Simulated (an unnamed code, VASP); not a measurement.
## Se in VASP and in the unnamed code

INCAR

```
SYSTEM = Se
  PREC = Accurate
  ENCUT = 520
  EDIFF = 1E-6
  ISMEAR = 0
  SIGMA = 0.15
  LREAL = .False.
  LASPH = .True.
  NELM = 80
  ALGO = Normal
  ISIF = 2
  LWAVE = .False.
  LCHARG = .False.
  GGA = PS
  NBANDS = 9
```

Contents of KPOINTS:

```
regular mesh
0
Gamma
  20 20 20
  0 0 0
```

POSCAR

```
Se
1.0
   -1.6182761842      1.6182761842      1.7886210456
    1.6182761842     -1.6182761842      1.7886210456
    1.6182761842      1.6182761842     -1.7886210456
Se
1
Direct
    0.0000000000      0.0000000000      0.0000000000
```

Input for the unnamed code:

```yaml
crystal:
  lattice:
    - [-1.6182761842, 1.6182761842, 1.7886210456]
    - [1.6182761842, -1.6182761842, 1.7886210456]
    - [1.6182761842, 1.6182761842, -1.7886210456]
  atoms:
    - { symbol: Se, position: [0.0, 0.0, 0.0] }
basis:
  ecutwfc: 420
kpoints:
  mp_grid: { grid: [20, 20, 20] }
hamiltonian:
  xc: pbesol
scf:
  occupations: { method: gaussian, width: 0.15 }
output:
  forces: true
  stress: true
  eigenvalues: true
```

Change from the starting cell: strain -0.050 along x and y, +0.050 along z, atoms carried along.

Alike in both runs: task single point; functional PBEsol; k mesh 20 × 20 × 20; occupations gaussian, width 0.15 eV; no spin polarisation.

|  | VASP | unnamed code |
| --- | --- | --- |
| version | VASP 6.6.1 | unnamed code |
| potentials or method | VASP PAW PBE potentials, release 64 (Se) | scalar-relativistic, plane waves, PAW |
| plane-wave cutoff (eV) | 520 | 420 |
| valence electrons in the cell | 6 | 16 |

```tsv
	VASP	unnamed code	unnamed code less VASP
gap on the k mesh at the Fermi level (eV)	none	none	-
pressure (GPa)	2.6	2.5	-0.10
traceless stress, the component that is largest in VASP (GPa)	-4.45	-4.46	-0.008
```

VASP's potentials were made for PBE, not for PBEsol. A gap of «none» marks a metal or a gap that the smearing closes. VASP's potentials hold 6 valence electrons a cell and the unnamed code's 16, so a difference there can come from the potentials and not from the codes.

How long it took:

- unnamed code: 8.4 s of wall time on 1 thread (processor not recorded), started by `dft run input.yaml --threads 1 --pin off --max-ram 1228MiB --backend cpu --events-out ev --progress --plain --runs-dir out`.

Each run was timed once on a shared host, so it is rough. A time includes anything else that the run computed. The unnamed code was a development build.
